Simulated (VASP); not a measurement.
Runs of VASP 6.6.1 on LiH. The structure is that of space group P-6m2 (No. 187), or close to it. The cells are those of the table. 

| level | potentials or basis | cell | k mesh | smearing | grid for exact exchange (PRECFOCK) | share of exact exchange | screening parameter | gap on the mesh (eV) |
| --- | --- | --- | --- | --- | --- | --- | --- | --- |
| PBE | VASP PAW PBE potentials, release 64 (Li_sv, H) | a = 3.078, b = 3.078, c = 24.600 Å, angles 90.0, 90.0, 120.0°, 2 atoms | 12 × 12 × 1 | fermi-dirac 0.02 eV | - | - | - | 3.47 |
| PBE | VASP PAW PBE potentials, release 64 (Li_sv, H) | a = 3.088, b = 3.088, c = 24.600 Å, angles 90.0, 90.0, 120.0°, 2 atoms | 12 × 12 × 1 | fermi-dirac 0.02 eV | - | - | - | 3.48 |
| HSE06 | VASP PAW PBE potentials, release 64 (Li_sv, H) | a = 3.069, b = 3.069, c = 24.600 Å, angles 90.0, 90.0, 120.0°, 2 atoms | 6 × 6 × 1 | fermi-dirac 0.02 eV | Normal | 0.25 | 0.2079 1/Å | 4.48 |
| LDA | VASP PAW LDA potentials, release 64 (Li_sv, H) | a = 3.088, b = 3.088, c = 24.600 Å, angles 90.0, 90.0, 120.0°, 2 atoms | 12 × 12 × 1 | gaussian 0.01 eV | - | - | - | (a) |

Alike in all rows: task single point; no spin polarisation; cutoff (eV) 520.

Q: Fill in the values left out.

A: (a) 3.31.

A k mesh can miss the band edges.

Wall time of the runs with 2 atoms in the input: PBE single point (2 runs), 23 to 50 s each on one MPI rank of Intel Xeon 8481C; LDA single point, 50 s on one MPI rank of Intel Xeon 8481C; HSE06 single point, 5 min on one MPI rank of Intel Xeon 6975P-C (Granite Rapids). Launch command: `mpirun -np 1 vasp_std > vasp.out`. Each time covers all that its run computed. The hosts were shared with other jobs.
